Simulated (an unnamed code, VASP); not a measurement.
# One calculation of Ta, two programs

```
Ta
1.0
     2.74622    0.00000    0.00000
     0.00000    2.74622    0.00000
     0.00000    0.00000    2.74622
Ta
1
Direct
  0.00000 0.00000 0.00000
```

Alike in both runs: functional PBE; k mesh 20 × 20 × 20; occupations gaussian, width 0.1 eV; no spin polarisation.

The unnamed code relaxed the structure, and its values are those at the end. VASP's run is a single point on that final structure, the one shown.

|  | VASP | unnamed code |
| --- | --- | --- |
| version | VASP 6.6.1 | unnamed code |
| potentials or method | VASP PAW PBE potentials, release 64 (Ta_pv) | scalar-relativistic, plane waves, PAW |
| plane-wave cutoff (eV) | 520 | 420 |
| valence electrons in the cell | 11 | 13 |

|  | VASP | unnamed code | unnamed code less VASP |
| --- | --- | --- | --- |
| gap on the k mesh at the Fermi level (eV) | none | none | - |
| pressure (GPa) | 0.1 | 0.0 | -0.09 |

A gap of «none» marks a metal or a gap that the smearing closes. VASP's potentials hold 11 valence electrons a cell and the unnamed code's 13, so a difference there can come from the potentials and not from the codes.

Spin-orbit coupling is off throughout.
